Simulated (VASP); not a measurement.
Ru:

```
Ru
1.0
     2.46897    0.00000    0.00000
     0.00000    2.46897    0.00000
     0.00000    0.00000    2.46897
Ru
1
Direct
  0.00000 0.00000 0.00000
```

This cell differs from its parent crystal: volume scaled by 0.95.

Base run:

```yaml
Program: VASP 6.6.1
Functional: PBE
Potentials_or_basis: VASP PAW PBE potentials, release 64 (Ru_pv)
Cutoff: 400 eV
k_mesh: 13 × 13 × 13
Occupations: fermi-dirac, width 0.08 eV
Spin: no spin polarisation
```

Its results: band gap on the k mesh zero (band 7 reaches 15.03 eV, above the bottom of band 8 at 10.31 eV); pressure 12.1 GPa.

The run is repeated on the same cell with these changes: cutoff from 400 eV to 520 eV; further incar settings from ALGO = Normal; EDIFF = 1e-08; NBANDS = 13 to ALGO = Normal; EDIFF = 1e-07; NBANDS = 13. What comes out?

Band gap on the k mesh zero (band 7 reaches 15.03 eV, above the bottom of band 8 at 10.30 eV); pressure 12.9 GPa.

Of two timed runs behind this, the shorter took 3 s of wall time and the longer 6 s, on one MPI rank of Intel Xeon 6975P-C (Granite Rapids). Among them: PBE single point, 6 s. Launch command: `mpirun -np 1 vasp_std > vasp.out`. The hosts were shared, so the times are rough.
